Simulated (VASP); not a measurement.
**Rb4O: relaxation of cell and atoms with PBE**

The system is Rb4O.

```
CELL_PARAMETERS angstrom
-3.78720 3.78720 3.38759
3.78720 -3.78720 3.38759
3.78720 3.78720 -3.38759
ATOMIC_POSITIONS crystal
Rb 0.50000 0.23447 0.73447
Rb 0.50000 0.76553 0.26553
Rb 0.23447 0.50000 0.73447
Rb 0.76553 0.50000 0.26553
O 0.50000 0.50000 0.00000
```

The cell was generated, and may not be a known phase.

| Item | Value |
| --- | --- |
| Program | VASP 6.6.1 |
| Task | relaxation of cell and atoms |
| Functional | PBE |
| Potentials or basis | VASP PAW PBE potentials, release 64 (Rb_sv, O_h) |
| Cutoff | 1340 eV |
| k mesh | 4 × 4 × 4 |
| Occupations | gaussian, width 0.1 eV |
| Spin | no spin polarisation |
| Dipole correction | no |
| Further INCAR settings | ALGO = Normal; EDIFF = 1e-07; IBRION = 2; EDIFFG = -0.04; NSW = 90; ISIF = 3 |

```
Relaxed volume                        : 73.28 Å³/atom
Relaxed cell                          : a = 8.009 Å, b = 8.009 Å, c = 8.009 Å, α = 101.39°, β = 101.39°, γ = 127.23°
Space group after relaxing (to 0.1 Å) : I4/mmm (No. 139)
Energy gained by relaxing             : 1390.6 meV/atom
Ionic steps                           : 18
Pressure after relaxing               : 0.0 GPa
Largest force after relaxing          : 0.016 eV/Å
Band gap on the k mesh                : zero (bands 21 and 22 overlap by 0.42 eV)
```

Forces on the atoms (eV/Å):
```
Rb  -0.016  0.000  0.000
Rb   0.016  0.000  0.000
Rb   0.000 -0.016  0.000
Rb   0.000  0.016  0.000
O    0.000  0.000  0.000
```

Stress tensor (GPa, compression positive):
```
 0.08  0.00  0.00
 0.00  0.08  0.00
 0.00  0.00 -0.02
```

The path:
```tsv
step	energy change (eV)	largest force (eV/Å)	pressure (GPa)	volume (Å³)
1	0.0000	7.3869	19.22	194.35
2	-5.1927	1.3384	-0.51	349.63
3	-6.2208	0.7065	1.23	268.56
4	-6.2185	0.7581	1.11	270.83
5	-6.4030	0.6625	0.77	286.24
6	-6.7462	0.4614	0.07	335.84
7	-6.7958	0.2889	-0.66	450.97
8	-6.8641	0.3251	-0.37	394.86
9	-6.9108	0.0150	0.08	382.95
10	-6.9116	0.0533	0.03	384.20
11	-6.9153	0.0468	0.02	385.02
12	-6.9247	0.0281	0.00	387.42
13	-6.9358	0.0078	-0.04	391.91
14	-6.9306	0.0778	-0.12	399.63
15	-6.9377	0.0390	-0.05	394.62
16	-6.9458	0.0023	-0.08	386.10
17	-6.9501	0.0469	-0.10	376.93
18	-6.9528	0.0162	0.05	366.42
```

Final structure:
```xyz
5
Lattice="-5.0732 5.0732 3.5592 5.0732 -5.0732 3.5592 5.0732 5.0732 -3.5592" Properties=species:S:1:pos:R:3 pbc="T T T"
Rb    2.4875    5.0732    0.0000
Rb    2.5857    0.0000    3.5592
Rb    5.0732    2.4875    0.0000
Rb    0.0000    2.5857    3.5592
O     0.0000    0.0000    3.5592
```

Levels at points of the mesh, in eV from the Fermi level:
```
           k point  band 17  band 18  band 19  band 20  band 21  band 22  band 23  band 24  band 25
(0.00, 0.00, 0.00)   -11.78    -1.25    -1.10    -1.10    -1.04     1.53     1.53     1.81     2.14
(0.50, 0.00, 0.00)   -11.74    -1.21    -1.10    -1.09    -0.10     0.19     1.16     1.29     1.53
(0.50, 0.50, 0.00)   -11.73    -1.39    -1.11    -1.04    -0.30    -0.13     1.88     1.88     2.10
(0.50, 0.50, 0.50)   -11.74    -1.09    -1.09    -1.05    -0.06     0.28     0.28     1.04     1.78
```

Wall time 59 min on 1 thread of Intel(R) Xeon(R) 6975P-C (Granite Rapids), with other jobs on the host, peak memory 1.2 GiB.

Caveat: the volume moved by over 15 % at a fixed basis, so the end points are rough.
